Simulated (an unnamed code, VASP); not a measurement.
## One calculation of Mo, two programs

```
Mo
1.0
     2.87229    0.00000    0.00000
    -1.43614    2.48747    0.00000
     0.00000    0.00000    2.55518
Mo
1
Direct
  0.00000 0.00000 0.50000
```

Change from the starting cell: strain +0.0500 x Voigt [1, 1, 0, 0, 0, 0], atoms carried along.

Alike in both runs: task single point; functional r2SCAN; k mesh 18 × 18 × 18; occupations gaussian, width 0.15 eV; no spin polarisation.

|  | VASP | unnamed code |
| --- | --- | --- |
| version | VASP 6.6.1 | unnamed code |
| potentials or method | VASP PAW PBE potentials, release 64 (Mo_sv) | scalar-relativistic, plane waves, PAW |
| plane-wave cutoff (eV) | 520 | 500 |
| valence electrons in the cell | 14 | 14 |

```csv
,VASP,unnamed code,unnamed code less VASP
gap on the k mesh at the Fermi level (eV),none,none,-
pressure (GPa),-16.5,-17.2,-0.70
"traceless stress, the component that is largest in VASP (GPa)",4.92,4.61,-0.309
```

VASP's potentials were made for PBE, not for r2SCAN. A gap of «none» marks a metal or a gap that the smearing closes.

Cost of the runs:

- unnamed code: 12 s of wall time on 1 thread of an AMD EPYC 7R43 (Zen 3), started by `dft run input.yaml --threads 1 --pin off --max-ram 2560MiB --backend cpu --events-out ev --progress --plain --runs-dir out`.

Each run was timed once on a shared host, so it is rough. A time includes anything else that the run computed. The unnamed code was a development build. These times show the scale of the cost.
